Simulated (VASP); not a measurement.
Nb2AlB5: single point with PBE

Crystal: Nb2AlB5.

```
CELL_PARAMETERS angstrom
4.38100 0.00000 0.00000
0.00000 4.38100 0.00000
0.00000 0.00000 4.75351
ATOMIC_POSITIONS crystal
Al 0.00000 0.00000 0.00000
Nb 0.50000 0.50000 0.50000
Nb 0.00000 0.00000 0.50000
B 0.00000 0.50000 0.68969
B 0.50000 0.00000 0.68969
B 0.00000 0.50000 0.31031
B 0.50000 0.00000 0.31031
B 0.50000 0.50000 0.00000
```

The cell was generated, and may not be a known phase.

```json
{
  "Program": "VASP 6.6.1",
  "Task": "single point",
  "Functional": "PBE",
  "Potentials or basis": "VASP PAW PBE potentials, release 64 (Al, Nb_sv, B)",
  "Cutoff": "500 eV",
  "k mesh": "3 × 3 × 4",
  "Occupations": "gaussian, width 0.2 eV",
  "Spin": "no spin polarisation",
  "Dipole correction": "no",
  "Further INCAR settings": "ALGO = Normal; EDIFF = 1e-06; NBANDS = 32"
}
```

```
Pressure               : -0.2 GPa
Band gap on the k mesh : zero (bands 22 and 23 overlap by 0.45 eV)
```

Forces in eV/Å, atoms in the order of the input:
```
Al   0.000  0.000  0.000
Nb   0.000  0.000  0.000
Nb   0.000  0.000  0.000
B    0.000  0.000  0.002
B    0.000  0.000  0.002
B    0.000  0.000 -0.002
B    0.000  0.000 -0.002
B    0.000  0.000  0.000
```

Levels at points of the mesh, in eV from the Fermi level:
| k point | band 19 | band 20 | band 21 | band 22 | band 23 | band 24 | band 25 | band 26 |
| --- | --- | --- | --- | --- | --- | --- | --- | --- |
| (0.00, 0.00, 0.00) | -1.94 | -1.20 | -0.29 | -0.29 | 0.10 | 0.10 | 1.63 | 2.02 |
| (0.00, 0.00, 0.50) | -2.26 | -1.81 | -1.09 | -1.09 | 1.00 | 1.00 | 1.96 | 2.30 |

Run time: 26 s on 1 thread of Intel Xeon 8481C, on a shared host, peak memory 0.19 GiB.

Caveat: the k points lie up to 0.48 Å⁻¹ apart.
